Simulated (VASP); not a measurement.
# TaGe3W2 (P4/mmm) in VASP: a series of runs

Runs on TaGe3W2. Level: PBE. Tasks: single point.

Program: VASP 6.6.1. These are calculated values, not measurements. Logs are shortened: lines on timing, memory, paths and dates and some standing lists are left out, and cuts for length are marked.

### Step 1. The cell of the first run

Symmetry: P4/mmm, No. 123, tetragonal system. The conventional cell has a = 3.432 Å, b = 3.432 Å, c = 8.462 Å, α = 90.00°, β = 90.00°, γ = 90.00°. Within 3.6 Å of Ta (site symmetry 4/mmm) lie 2 Ge at 2.71 Å and 8 W at 2.92 Å and 4 Ta at 3.43 Å. Ge (site symmetry 4mm) has 4 W at 2.65 Å and 1 Ta at 2.71 Å and 9 Ge at 2.87 to 3.43 Å within 3.5 Å. Ge (site symmetry 4/mmm) has 2 W at 2.60 Å and 12 Ge at 2.87 to 3.43 Å within 3.5 Å. W (site symmetry 4mm) has 5 Ge at 2.60 to 2.65 Å and 4 Ta at 2.92 Å and 5 W at 3.26 to 3.43 Å within 3.5 Å.

### Step 2. Single point, PBE

INCAR

```
SYSTEM = TaGe3W2
PREC     = Accurate       ! precision mode
ENCUT    = 500            ! plane-wave cutoff, eV
EDIFF    = 1E-6           ! SCF threshold, eV
ISMEAR   = 0              ! smearing method
SIGMA    = 0.1            ! smearing width, eV
LREAL    = .False.        ! projectors in reciprocal space
LASPH    = .True.         ! aspherical terms in the spheres
NELM     = 120            ! most SCF steps
ALGO     = Normal         ! electronic algorithm
ISIF     = 2              ! what is computed and relaxed
LWAVE    = .False.        ! write WAVECAR
LCHARG   = .False.        ! write CHGCAR
GGA      = PE             ! functional
NBANDS   = 50             ! bands
GGA_COMPAT= .False.
```

KPOINTS

```
regular mesh
0
Gamma
  6 6 2
  0 0 0
```

POSCAR

```
TaGe3W2
1.0
    3.4317369586      0.0000000000      0.0000000000
    0.0000000000      3.4317369586      0.0000000000
    0.0000000000      0.0000000000      8.4622631619
Ta Ge W
1 3 2
Direct
    0.0000000000      0.0000000000      0.0000000000
    0.0000000000      0.0000000000      0.6800261871
    0.0000000000      0.0000000000      0.3199738129
    0.5000000000      0.5000000000      0.5000000000
    0.5000000000      0.5000000000      0.1928426385
    0.5000000000      0.5000000000      0.8071573615
```

Potentials or basis: VASP PAW PBE potentials, release 64 (Ta_pv, Ge_d, W_sv).

Started as:

```console
$ cat potpaw_PBE.64/Ta_pv/POTCAR potpaw_PBE.64/Ge_d/POTCAR potpaw_PBE.64/W_sv/POTCAR > POTCAR
$ mpirun -np 1 vasp_std > vasp.out
```

OUTCAR:

```text
SYSTEM = TaGe3W2
   PREC = Accurate
   ENCUT = 500
   EDIFF = 1E-6
   ISMEAR = 0
   LREAL = .False.
   LASPH = .True.
   NELM = 120
   ISIF = 2
   GGA = PE

 ion  position               nearest neighbor table
   1  0.000  0.000  0.000-   2 2.71   3 2.71   5 2.92   6 2.92   5 2.92   6 2.92   5 2.92   6 2.92
                             5 2.92   6 2.92
   2  0.000  0.000  0.680-   6 2.65   6 2.65   6 2.65   6 2.65   1 2.71   4 2.87   4 2.87   4 2.87
                             4 2.87
   3  0.000  0.000  0.320-   5 2.65   5 2.65   5 2.65   5 2.65   1 2.71   4 2.87   4 2.87   4 2.87
                             4 2.87
   4  0.500  0.500  0.500-   5 2.60   6 2.60   2 2.87   3 2.87   2 2.87   3 2.87   2 2.87   3 2.87
                             2 2.87   3 2.87
   5  0.500  0.500  0.193-   4 2.60   3 2.65   3 2.65   3 2.65   3 2.65   1 2.92   1 2.92   1 2.92
                             1 2.92   6 3.26
   6  0.500  0.500  0.807-   4 2.60   2 2.65   2 2.65   2 2.65   2 2.65   1 2.92   1 2.92   1 2.92
                             1 2.92   5 3.26

  LATTYP: Found a simple tetragonal cell.
 ALAT       =     3.4317369586
 C/A-ratio  =     2.4658833891

  Lattice vectors:

 A1 = (   3.4317369586,   0.0000000000,   0.0000000000)
 A2 = (   0.0000000000,   3.4317369586,   0.0000000000)
 A3 = (   0.0000000000,   0.0000000000,   8.4622631619)

Analysis of symmetry for initial positions (statically):
=====================================================================
 Subroutine PRICEL returns:
 Original cell was already a primitive cell.

 Routine SETGRP: Setting up the symmetry group for a
 simple tetragonal supercell.

 Subroutine GETGRP returns: Found 16 space group operations
 (whereof 16 operations were pure point group operations)
 out of a pool of 16 trial point group operations.

The static configuration has the point symmetry D_4h.

Analysis of symmetry for dynamics (positions and initial velocities):
=====================================================================
 Subroutine PRICEL returns:
 Original cell was already a primitive cell.

 Routine SETGRP: Setting up the symmetry group for a
 simple tetragonal supercell.

 Subroutine GETGRP returns: Found 16 space group operations
 (whereof 16 operations were pure point group operations)
 out of a pool of 16 trial point group operations.

The dynamic configuration has the point symmetry D_4h.

 Subroutine INISYM returns: Found 16 space group operations
 (whereof 16 operations are pure point group operations),
 and found     1 'primitive' translations

----------------------------------------------------------------------------------------

                                     Primitive cell

  volume of cell :      99.6585

  direct lattice vectors                    reciprocal lattice vectors
     3.431736959  0.000000000  0.000000000     0.291397625  0.000000000  0.000000000
     0.000000000  3.431736959  0.000000000     0.000000000  0.291397625  0.000000000
     0.000000000  0.000000000  8.462263162     0.000000000  0.000000000  0.118171697

  length of vectors
     3.431736959  3.431736959  8.462263162     0.291397625  0.291397625  0.118171697

  position of ions in fractional coordinates (direct lattice)
     0.000000000  0.000000000  0.000000000
     0.000000000  0.000000000  0.680026187
     0.000000000  0.000000000  0.319973813
     0.500000000  0.500000000  0.500000000
     0.500000000  0.500000000  0.192842638
     0.500000000  0.500000000  0.807157362

  ion indices of the primitive-cell ions
   primitive index   ion index
                 1           1
                 2           2
                 3           3
                 4           4
                 5           5
                 6           6

----------------------------------------------------------------------------------------

 KPOINTS: regular mesh

Automatic generation of k-mesh.
 Grid dimensions read from file:
 generate k-points for:    6    6    2

 Generating k-lattice:

  Cartesian coordinates                     Fractional coordinates (reciprocal lattice)
     0.048566271  0.000000000  0.000000000     0.166666667  0.000000000  0.000000000
     0.000000000  0.048566271  0.000000000     0.000000000  0.166666667  0.000000000
     0.000000000  0.000000000  0.059085849     0.000000000  0.000000000  0.500000000

  Length of vectors
     0.048566271  0.048566271  0.059085849

  Shift w.r.t. Gamma in fractional coordinates (k-lattice)
     0.000000000  0.000000000  0.000000000

 Subroutine IBZKPT returns following result:
 ===========================================

 Found     20 irreducible k-points:

 Following reciprocal coordinates:
            Coordinates               Weight
  0.000000  0.000000  0.000000      1.000000
  0.166667  0.000000  0.000000      4.000000
  0.333333  0.000000  0.000000      4.000000
  0.500000  0.000000  0.000000      2.000000
  0.166667  0.166667  0.000000      4.000000
  0.333333  0.166667  0.000000      8.000000
[... 12 lines left out ...]
  0.500000  0.333333  0.500000      4.000000
  0.500000  0.500000  0.500000      1.000000
   k-points           NKPTS =     20   k-points in BZ     NKDIM =     20   number of bands    NBANDS=     50
   number of dos      NEDOS =    301   number of ions     NIONS =      6
   total plane-waves  NPLWV =  50176
   dimension x,y,z NGX =    28 NGY =   28 NGZ =   64
   dimension x,y,z NGXF=    56 NGYF=   56 NGZF=  128
   ions per type =               1   3   2
   NGX,Y,Z   is equivalent  to a cutoff of  13.56, 13.56, 12.57 a.u.
   NGXF,Y,Z  is equivalent  to a cutoff of  27.13, 27.13, 25.15 a.u.
 SYSTEM =  TaGe3W2
   PREC   = accura    normal or accurate (medium, high low for compatibility)
   ISTART =      0    job   : 0-new  1-cont  2-samecut
   ICHARG =      2    charge: 1-file 2-atom 10-const
   ISPIN  =      1    spin polarized calculation?
   LNONCOLLINEAR =      F non collinear calculations
   LSORBIT =      F    spin-orbit coupling
   LASPH  =      T    aspherical Exc in radial PAW
   ENCUT  =  500.0 eV  36.75 Ry    6.06 a.u.   6.26  6.26 15.43*2*pi/ulx,y,z
   NELM   =    120;   NELMIN=  2; NELMDL= -5     # of ELM steps
   EDIFF  = 0.1E-05   stopping-criterion for ELM
   LREAL  =      F    real-space projection
   EDIFFG = 0.1E-04   stopping-criterion for IOM
   NSW    =      0    number of steps for IOM
   IBRION =     -1    ionic relax: 0-MD 1-quasi-New 2-CG
   NFREE  =      0    steps in history (QN), initial steepest desc. (CG)
   ISIF   =      2    stress and relaxation
   ISYM   =      2    0-nonsym 1-usesym 2-fastsym
   POTIM  = 0.5000    time-step for ionic-motion
   TEBEG  =    0.0;   TEEND  =   0.0 temperature during run
   PSTRESS=    0.0 pullay stress
   NELECT =      81.0000    total number of electrons
   NUPDOWN=      -1.0000    fix difference up-down
   EMIN   =  10.00;   EMAX   =-10.00  energy-range for DOS
   EFERMI =   0.00;   METHOD = LEGACY
   ISMEAR =     0;   SIGMA  =   0.10  broadening in eV -4-tet -1-fermi 0-gaus
   EFERMI_NEDOS =   21; number of points for ismear=-14 and -15
   IALGO  =     38    algorithm
   IMIX   =      4    mixing-type and parameters
     AMIX     =   0.40;   BMIX     =  1.00
     AMIX_MAG =   1.60;   BMIX_MAG =  1.00
  volume/ion in A,a.u.               =      16.61       112.09
  Fermi-wavevector in a.u.,A,eV,Ry     =   1.527795  2.887113 31.758129  2.334157
  Thomas-Fermi vector in A             =   2.635642
   LORBIT       =      0    0 simple, 1 ext, 2 COOP (PROOUT), +10 PAW based schemes
   GGA     = PE    functional components
   LHFCALC =     F    Hartree Fock is set to
   AEXX    =    0.0000 exact exchange contribution
   IVDW    =     0    specifies the selected vdW correction
   LEPSILON=     F    determine dielectric tensor
   LRPA    =     F    only Hartree local field effects (RPA)
 non-spin polarized calculation
 Gauss-broadening in eV      SIGMA  =   0.10
  energy-cutoff  :      500.00
  volume of cell :       99.66
 maximum number of plane-waves:      2558
 NGX is ok and might be reduce to    28

 number of electron      81.0000048 magnetization

 Free energy of the ion-electron system (eV)
  ---------------------------------------------------
  ext. energy  EPLUGINS =         0.00000000
  ---------------------------------------------------
  free energy    TOTEN  =       -50.25841359 eV

  energy without entropy =      -50.24527281  energy(sigma->0) =      -50.25184320

 E-fermi :   9.0922     XC(G=0): -12.5953

 val. band max:        9.0866596416   @ k =   0.3333   0.3333   0.0000
 cond. band min:       9.1501467777   @ k =   0.3333   0.1667   0.0000
 fundamental gap:      0.0634871361
 Fermi energy:         9.0921928908

 k-point     1 :       0.0000    0.0000    0.0000
  band No.  band energies     occupation
      1     -65.1737      2.00000
      2     -65.1711      2.00000
      3     -29.4192      2.00000
      4     -29.4192      2.00000
      5     -29.4040      2.00000
      6     -29.4040      2.00000
[... 42 lines left out ...]
     49      12.6167      0.00000
     50      13.9575      0.00000

 k-point     2 :       0.1667    0.0000    0.0000
  band No.  band energies     occupation
      1     -65.1730      2.00000
      2     -65.1704      2.00000
      3     -29.4432      2.00000
      4     -29.4337      2.00000
      5     -29.4150      2.00000
      6     -29.4018      2.00000
[... 42 lines left out ...]
     49      12.6702      0.00000
     50      12.9874      0.00000

 k-point     3 :       0.3333    0.0000    0.0000
  band No.  band energies     occupation
      1     -65.1717      2.00000
      2     -65.1690      2.00000
      3     -29.4923      2.00000
      4     -29.4896      2.00000
      5     -29.4066      2.00000
      6     -29.3972      2.00000
[... 890 lines left out ...]
     49      12.5454      0.00000
     50      13.5849      0.00000

 k-point    20 :       0.5000    0.5000    0.5000
  band No.  band energies     occupation
      1     -65.1683      2.00000
      2     -65.1657      2.00000
      3     -29.5170      2.00000
      4     -29.5170      2.00000
      5     -29.4930      2.00000
      6     -29.4930      2.00000
[... 42 lines left out ...]
     49      12.7137      0.00000
     50      12.7918      0.00000

------------------------ aborting loop because EDIFF is reached ----------------------------------------

  FORCE on cell =-STRESS in cart. coord.  units (eV):
  Direction    XX          YY          ZZ          XY          YZ          ZX
  --------------------------------------------------------------------------------------
  -------------------------------------------------------------------------------------
  Total       -0.0810207     -0.0810207      0.3510653      0.0000000      0.0000000      0.0000000
  in kB       -1.3025428     -1.3025428      5.6439614      0.0000000      0.0000000      0.0000000
  external PRESSURE =       1.0129586 kB  Pullay stress =       0.0000000 kB

 VOLUME and BASIS-vectors are now :
 -----------------------------------------------------------------------------
  energy-cutoff  :      500.00
  volume of cell :       99.66
      direct lattice vectors                 reciprocal lattice vectors
     3.431736959  0.000000000  0.000000000     0.291397625  0.000000000  0.000000000
     0.000000000  3.431736959  0.000000000     0.000000000  0.291397625  0.000000000
     0.000000000  0.000000000  8.462263162     0.000000000  0.000000000  0.118171697

 POSITION                                       TOTAL-FORCE (eV/Angst)
 -----------------------------------------------------------------------------------
      0.00000      0.00000      0.00000        -0.000000      0.000000      0.000000
      0.00000      0.00000      5.75456        -0.000000      0.000000     -0.059383
      0.00000      0.00000      2.70770         0.000000     -0.000000      0.059383
      1.71587      1.71587      4.23113        -0.000000      0.000000      0.000000
      1.71587      1.71587      1.63189        -0.000000      0.000000     -0.072642
      1.71587      1.71587      6.83038        -0.000000     -0.000000      0.072642
 -----------------------------------------------------------------------------------
    total drift:                                0.000000      0.000000      0.000000

  FREE ENERGIE OF THE ION-ELECTRON SYSTEM (eV)
  ---------------------------------------------------
  free  energy   TOTEN  =       -50.2584135859 eV

  energy  without entropy=      -50.2452728137  energy(sigma->0) =      -50.25184320
```

Run time: 91 s. Hardware: 1 thread of Intel Xeon (Emerald Rapids), shared host; peak memory 0.26 GiB.

What came out:

```
Free energy            : -50.2584 eV
Pressure               : 0.1 GPa
Largest force          : 0.073 eV/Å
Band gap on the k mesh : zero (an odd number of electrons rules out a gap without spin polarisation)
```

Forces on the atoms (eV/Å):
```
Ta   0.000  0.000  0.000
Ge   0.000  0.000 -0.059
Ge   0.000  0.000  0.059
Ge   0.000  0.000  0.000
W    0.000  0.000 -0.073
W    0.000  0.000  0.073
```

Stress tensor (GPa, compression positive):
```
-0.13  0.00  0.00
 0.00 -0.13  0.00
 0.00  0.00  0.56
```

Levels at points of the mesh, in eV from the Fermi level:
| k point | band 38 | band 39 | band 40 | band 41 | band 42 | band 43 | band 44 | band 45 |
| --- | --- | --- | --- | --- | --- | --- | --- | --- |
| (0.00, 0.00, 0.00) | -1.11 | -0.75 | -0.08 | -0.08 | 0.24 | 0.52 | 0.69 | 1.11 |
| (0.50, 0.00, 0.00) | -2.02 | -1.29 | 0.21 | 0.89 | 0.96 | 1.32 | 1.58 | 1.69 |
| (0.50, 0.50, 0.00) | -2.50 | -1.67 | -1.67 | -0.36 | 0.56 | 0.56 | 1.39 | 1.86 |
| (0.00, 0.00, 0.50) | -1.34 | -0.75 | -0.33 | -0.33 | 0.24 | 0.62 | 1.23 | 1.53 |
| (0.50, 0.00, 0.50) | -1.45 | -1.28 | -0.46 | -0.45 | 0.77 | 1.62 | 1.74 | 2.21 |
| (0.50, 0.50, 0.50) | -1.55 | -1.52 | -1.47 | -1.47 | 0.34 | 0.34 | 1.86 | 1.86 |

Caveat: the k points lie up to 0.37 Å⁻¹ apart, too coarse for converged energies and pressures of a metal; spin-orbit coupling is left out, which moves the levels of the heavy elements; an odd number of electrons without spin polarisation forces a metal; a magnetic or distorted state may lie lower.

### Step 3. Single point, PBE

This run uses another cell than the first one, of 15.78 Å³/atom.

INCAR

```
SYSTEM = TaGe3W2
PREC = Accurate ; ENCUT = 500
EDIFF = 1E-6 ; ISMEAR = 0
SIGMA = 0.2 ; LREAL = .FALSE.
LASPH = .TRUE. ; NELM = 120
ALGO = Normal ; ISIF = 2
LWAVE = .FALSE. ; LCHARG = .FALSE.
GGA = PE ; NBANDS = 50
GGA_COMPAT = .FALSE.
```

KPOINTS

```
regular mesh
0
G
  5 5 2
  0 0 0
```

POSCAR

```
TaGe3W2
1.0
    3.1324423957      0.0000000000      0.0000000000
    0.0000000000      3.1324423957      0.0000000000
    0.0000000000      0.0000000000      9.6469439359
Ta Ge W
1 3 2
Direct
    0.0000000000      0.0000000000      0.0000000000
    0.5000000000      0.5000000000      0.1808390634
    0.5000000000      0.5000000000      0.8191609366
    0.5000000000      0.5000000000      0.5000000000
    0.0000000000      0.0000000000      0.3377381072
    0.0000000000      0.0000000000      0.6622618928
```

Potentials or basis: VASP PAW PBE potentials, release 64 (Ta_pv, Ge_d, W_sv).

Started as:

```console
$ cat potpaw_PBE.64/Ta_pv/POTCAR potpaw_PBE.64/Ge_d/POTCAR potpaw_PBE.64/W_sv/POTCAR > POTCAR
$ mpirun -np 1 vasp_std > vasp.out
```

Wall time 40 s (1 thread of Intel Xeon 8481C, shared host); peak memory 0.22 GiB.

It converged, with:

- Free energy: -49.6744 eV
- Pressure: 0.2 GPa
- Largest force: 0.029 eV/Å
- Band gap on the k mesh: zero (an odd number of electrons rules out a gap without spin polarisation)

Forces on the atoms (eV/Å):
```
Ta   0.000  0.000  0.000
Ge   0.000  0.000  0.029
Ge   0.000  0.000 -0.029
Ge   0.000  0.000  0.000
W    0.000  0.000 -0.017
W    0.000  0.000  0.017
```

Stress tensor (GPa, compression positive):
```
 0.27  0.00  0.00
 0.00  0.27  0.00
 0.00  0.00 -0.02
```

Levels at points of the mesh, in eV from the Fermi level:
```
           k point  band 38  band 39  band 40  band 41  band 42  band 43  band 44  band 45
(0.00, 0.00, 0.00)    -0.80    -0.80     1.69     1.73     1.82     1.93     1.95     1.95
(0.00, 0.00, 0.50)     0.00     0.00     0.51     0.51     0.76     1.21     1.70     1.81
```

Caveat: the k points lie up to 0.40 Å⁻¹ apart, too coarse for converged energies and pressures of a metal; spin-orbit coupling is left out, which moves the levels of the heavy elements; an odd number of electrons without spin polarisation forces a metal; a magnetic or distorted state may lie lower.

[end of part 1 of 2]

The gap in the log of VASP goes by the Fermi energy; the results here count the filled bands.